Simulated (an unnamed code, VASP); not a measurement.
# Two plane-wave programs on Bi

Contents of INCAR:

```
ALGO     = Normal         # electronic algorithm
DIPOL    = 0.5 0.5 0.324
EDIFF    = 1E-6           # SCF threshold, eV
ENCUT    = 520            # plane-wave cutoff, eV
GGA      = PE             # functional
IDIPOL   = 3            
ISIF     = 2              # what is computed and relaxed
ISMEAR   = 0              # smearing method
LASPH    = True           # aspherical terms in the spheres
LCHARG   = False          # write CHGCAR
LDIPOL   = True         
LREAL    = False          # projectors in reciprocal space
LWAVE    = False          # write WAVECAR
NBANDS   = 38             # bands
NELM     = 80             # most SCF steps
PREC     = Accurate       # precision mode
SIGMA    = 0.01           # smearing width, eV
```

Contents of KPOINTS:

```
k-points
0
Gamma
  3 3 1
```

Contents of POSCAR:

```
Bi
1.0
    5.1182504689      0.0000000000      0.0000000000
    0.0000000000      4.5196968759      0.0000000000
    0.0000000000      0.0000000000     29.3597916812
Bi
4
Direct
    0.0480844891      0.0000000000      0.3738669590
    0.4519155109      0.5000000000      0.3738669590
    0.5480844891      0.5000000000      0.2732765973
    0.9519155109      0.0000000000      0.2732765973
```

Input for the unnamed code:

```yaml
crystal:
  lattice:
    - [5.1182504689, 0.0, 0.0]
    - [0.0, 4.5196968759, 0.0]
    - [0.0, 0.0, 29.3597916812]
  atoms:
    - { symbol: Bi, position: [0.0480844891, 0.0, 0.373866959] }
    - { symbol: Bi, position: [0.4519155109, 0.5, 0.373866959] }
    - { symbol: Bi, position: [0.5480844891, 0.5, 0.2732765973] }
    - { symbol: Bi, position: [0.9519155109, 0.0, 0.2732765973] }
  periodic: [true, true, false]
kpoints:
  mp_grid: { grid: [3, 3, 1] }
hamiltonian:
  xc: pbe
scf:
  occupations: { method: fixed }
  n_extra_bands: 5
output:
  forces: true
  stress: true
  eigenvalues: true
```

Alike in both runs: task single point; functional PBE; k mesh 3 × 3 × 1; no spin polarisation.

|  | VASP | unnamed code |
| --- | --- | --- |
| version | VASP 6.6.1 | unnamed code |
| potentials or method | VASP PAW PBE potentials, release 64 (Bi_d) | plane waves |
| plane-wave cutoff (eV) | 520 | 420 |
| occupations | gaussian, width 0.01 eV | fixed |
| valence electrons in the cell | 60 | 60 |

```csv
,VASP,unnamed code,unnamed code less VASP
gap on the k mesh at the Fermi level (eV),0.56,0.57,+0.005
rms of the force components (eV/Å),0.225,0.220,-0.0049
```

Atom by atom the forces differ by 0.005 eV/Å (rms over components).

The k mesh is coarse, so the values compare programs but aren't converged. Spin-orbit coupling is off throughout.

How long it took:

- unnamed code: 4.4 s of wall time on 4 threads of an Arm Neoverse N1, started by `dft run input.yaml --threads 4 --pin off --max-ram 4608MiB --backend cpu --events-out ev --progress --plain --runs-dir out`.

Each run was timed once on a shared host, so it is rough. A time includes anything else that the run computed. The unnamed code was a development build. These times show the scale of the cost.
